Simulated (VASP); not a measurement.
Here is a VASP 6.6.1 calculation.

Contents of POSCAR:

```
InP
1.0
    6.8268301118      0.0000000000      0.0000000000
    0.0000000000      6.8268301118      0.0000000000
    0.0000000000      0.0000000000      6.8268301118
In P
8 8
Direct
    0.0048587704      0.0118880943     -0.0087443219
    0.0084890057     -0.0188399298      0.5078252927
   -0.0111099879      0.4993204671     -0.0120429246
    0.0121916026      0.5171552451      0.5038792446
    0.4933837440     -0.0126161042      0.0188132703
    0.5010574372      0.0203397474      0.5197825260
    0.4834357888      0.4869180785     -0.0105187911
    0.4990654439      0.4820557925      0.4777798695
    0.2483794048      0.2639758088      0.2793444349
    0.2632378381      0.2741043748      0.7319017638
    0.2634383705      0.7818177562      0.2396428464
    0.1874354538      0.7636636498      0.7265197638
    0.7813352482      0.2296007040      0.2252717549
    0.7488588285      0.2563803363      0.7577891811
    0.7420796939      0.7353477262      0.2549830553
    0.7972194871      0.7461855527      0.7965048069
```

The input INCAR.step1:

```
SYSTEM = InP
ALGO = Normal ; EDIFF = 1E-4
ENCUT = 520 ; GGA = PE
ISMEAR = -1 ; LASPH = .True.
LCHARG = .False. ; LREAL = Auto
LWAVE = .True. ; NBANDS = 86
NELM = 60 ; PREC = Accurate
SIGMA = 0.112
```

Contents of INCAR.step2:

```
SYSTEM = InP
ALGO = Normal ; EDIFF = 1E-6
ENCUT = 520 ; ISIF = 2
ISMEAR = -1 ; ISTART = 1
LASPH = .True. ; LCHARG = .False.
LMIXTAU = .True. ; LREAL = Auto
LWAVE = .False. ; METAGGA = R2SCAN
NBANDS = 86 ; NELM = 60
PREC = Accurate ; SIGMA = 0.112
```

The input KPOINTS:

```
k-points
0
Gamma
  2 2 2
  0 0 0
```

Potentials or basis: VASP PAW PBE potentials, release 64 (In_d, P).

Command:

```bash
$ cat potpaw_PBE.64/In_d/POTCAR potpaw_PBE.64/P/POTCAR > POTCAR
$ cp INCAR.step1 INCAR
$ mpirun -np 1 vasp_std > vasp.out
$ cp INCAR.step2 INCAR
$ mpirun -np 1 vasp_std > vasp.out
```

Predict the largest force.

2.476 eV/Å.

What does it give for the pressure?

4.2 GPa.

Forces on the atoms (eV/Å):
```
In   0.170  0.069  0.474
In  -1.159  1.589 -1.505
In   0.517 -0.589  1.087
In  -0.699 -0.982 -0.819
In   0.615  0.321 -0.261
In   0.275 -0.764 -0.016
In   0.136  0.216  0.075
In   0.862  0.845  0.005
P   -0.304  0.185  0.110
P   -0.373  0.048  0.592
P   -0.335  0.075 -0.740
P    1.005 -0.158  0.783
P    0.267 -0.562 -0.197
P   -0.011 -0.090 -0.639
P   -0.131 -0.766  1.264
P   -0.836  0.562 -0.213
```

Caveat: the k points lie up to 0.46 Å⁻¹ apart; the PAW data sets were made with another functional, which shifts forces and pressure a little.

Cost: the r2SCAN single point behind this (16 atoms in its input) needed 53 min (wall time) on one MPI rank of AMD EPYC 7R43 (Zen 3). The host was shared with other jobs.
